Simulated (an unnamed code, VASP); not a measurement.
# WC in VASP and in the unnamed code

```
CELL_PARAMETERS angstrom
2.92575 0.00000 0.00000
-1.46287 2.53377 0.00000
0.00000 0.00000 2.85539
ATOMIC_POSITIONS crystal
W 0.00000 0.00000 0.00000
C 0.66667 0.33333 0.50000
```

Alike in both runs: task single point; functional r2SCAN; k mesh 10 × 10 × 9; occupations fermi-dirac, width 0.05 eV; no spin polarisation.

|  | VASP | unnamed code |
| --- | --- | --- |
| version | VASP 6.6.1 | unnamed code |
| potentials or method | VASP PAW PBE potentials, release 64 (W_sv, C_h) | unnamed-code PAW |
| plane-wave cutoff (eV) | 1430 | 500 |
| valence electrons in the cell | 18 | 18 |

```csv
,VASP,unnamed code,unnamed code less VASP
gap on the k mesh at the Fermi level (eV),none,none,-
pressure (GPa),-4.7,-6.4,-1.70
"traceless stress, the component that is largest in VASP (GPa)",-1.98,-2.13,-0.146
```

VASP's potentials were made for PBE, not for r2SCAN. A gap of «none» marks a metal or a gap that the smearing closes. With one functional, cell and mesh, what is left measures potentials, basis and numerics.

Spin-orbit coupling is off throughout.

Run times:

|  | VASP | unnamed code |
| --- | --- | --- |
| wall time | not given | 6 s |
| run on | 1 core | 2 threads |
| processor | Intel Xeon 6975P-C (Granite Rapids) | Intel Xeon at 2.5 GHz (Skylake/Cascade Lake) |
| launch command | `mpirun -np 1 vasp_std > vasp.out` | `dft run input.yaml --threads 2 --pin off --max-ram 5632MiB --backend cpu --events-out ev --progress --plain --runs-dir out` |

Each run was timed once on a host shared with other jobs, which can slow it. A run may also have computed things that aren't shown. The unnamed code was a development build.
